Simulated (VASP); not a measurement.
Write the native input for VASP 6.6.1 that does the following.

```
Task                   : single point
Functional             : LDA
Potentials or basis    : VASP PAW LDA potentials, release 64 (Pd, Ni, O)
Cutoff                 : 520 eV
k mesh                 : 7 × 7 × 7
Occupations            : gaussian, width 0.05 eV
Spin                   : collinear spin, ferromagnetic start
Starting moments       : [2.0, 2.0, 0.0, 0.0] μB
Hubbard terms          : Pd d U = 3.0 eV, Ni d U = 3.0 eV
Dipole correction      : no
Further INCAR settings : ALGO = Normal; EDIFF = 1e-07; NBANDS = 28
```

The structure of NiPdO2 lies in POSCAR:

```
NiPdO2
1.0
    1.6359725900      0.9445292100      6.1767413800
   -1.6359725900      0.9445292100      6.1767413800
    0.0000000000     -1.8890584300      6.1767413800
Pd Ni O
1 1 2
Direct
    0.0000000000      0.0000000000      0.0000000000
    0.5000000000      0.5000000000      0.5000000000
    0.1066000000      0.1066000000      0.1066000000
    0.8934000000      0.8934000000      0.8934000000
```

These files were run (other wordings do the same):

INCAR

```
ALGO = Normal ; EDIFF = 1E-7
ENCUT = 520 ; GGA = CA
ISIF = 2 ; ISMEAR = 0
ISPIN = 2 ; LASPH = True
LCHARG = False ; LDAU = True
LDAUJ = 0 0 0 ; LDAUL = 2 2 -1
LDAUPRINT = 1 ; LDAUTYPE = 2
LDAUU = 3 3 0 ; LMAXMIX = 4
LORBIT = 11 ; LREAL = False
LWAVE = False ; MAGMOM = 2 2 0 0
NBANDS = 28 ; NELM = 150
PREC = Accurate ; SIGMA = 0.05
```

KPOINTS

```
k-points
0
Gamma
  7 7 7
```

Potentials or basis: VASP PAW LDA potentials, release 64 (Pd, Ni, O).

The run is started by

```sh
$ cat potpaw_LDA.64/Pd/POTCAR potpaw_LDA.64/Ni/POTCAR potpaw_LDA.64/O/POTCAR > POTCAR
$ mpirun -np 1 vasp_std > vasp.out
```

Results of the run:

The pressure is -30.4 GPa, the largest force is 0.674 eV/Å and the net moment is 1.22 μB per cell. The site moments are Pd -0.10; Ni +1.41; O -0.04 μB. The valence electrons inside the program's atomic spheres are Pd 9.32; Ni 8.73; O 4.83.

Caveat: the stress differs along the axes, from -34 to -29 GPa; a cell with one magnetic atom can't hold antiferromagnetic order, which such compounds often take.

It took 8.5 min on 1 thread of Intel Xeon 8481C (shared host), peak memory 0.35 GiB.
